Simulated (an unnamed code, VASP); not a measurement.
Two plane-wave programs on KCl

```
CELL_PARAMETERS angstrom
0.00000 -3.18978 -3.18978
-3.18978 0.00000 -3.18978
3.18978 3.18978 -6.37957
ATOMIC_POSITIONS crystal
K 0.97745 0.03748 0.99707
K 0.54016 0.45665 0.49707
Cl 0.74029 0.75324 0.75324
Cl 0.24029 0.25324 0.25324
```

Alike in both runs: task single point; functional PBE; k mesh 6 × 6 × 6; occupations gaussian, width 0.05 eV; no spin polarisation.

```csv
,VASP,unnamed code
version,VASP 6.6.1,unnamed code
potentials or method,"VASP PAW PBE potentials, release 64 (K_sv, Cl)","scalar-relativistic, plane waves"
plane-wave cutoff (eV),500,850
valence electrons in the cell,32,32
```

|  | VASP | unnamed code | unnamed code less VASP |
| --- | --- | --- | --- |
| gap on the k mesh at the Fermi level (eV) | 5.05 | 5.05 | +0.003 |
| pressure (GPa) | 0.2 | 0.2 | -0.02 |
| traceless stress, the component that is largest in VASP (GPa) | -0.21 | -0.21 | +0.005 |
| rms of the force components (eV/Å) | 0.104 | 0.102 | -0.0019 |

Atom by atom the forces differ by 0.002 eV/Å (rms over components).

Time and hardware:

- unnamed code: 122 s of wall time on 1 thread of an Arm Neoverse N1, started by `dft run input.yaml --threads 1 --pin off --max-ram 2048MiB --backend cpu --events-out ev --progress --plain --runs-dir out`.

Each time is that of a single run on a host shared with other jobs, which can slow it. A run may also have computed things that aren't shown. The unnamed code was a development build. These times show the scale of the cost.
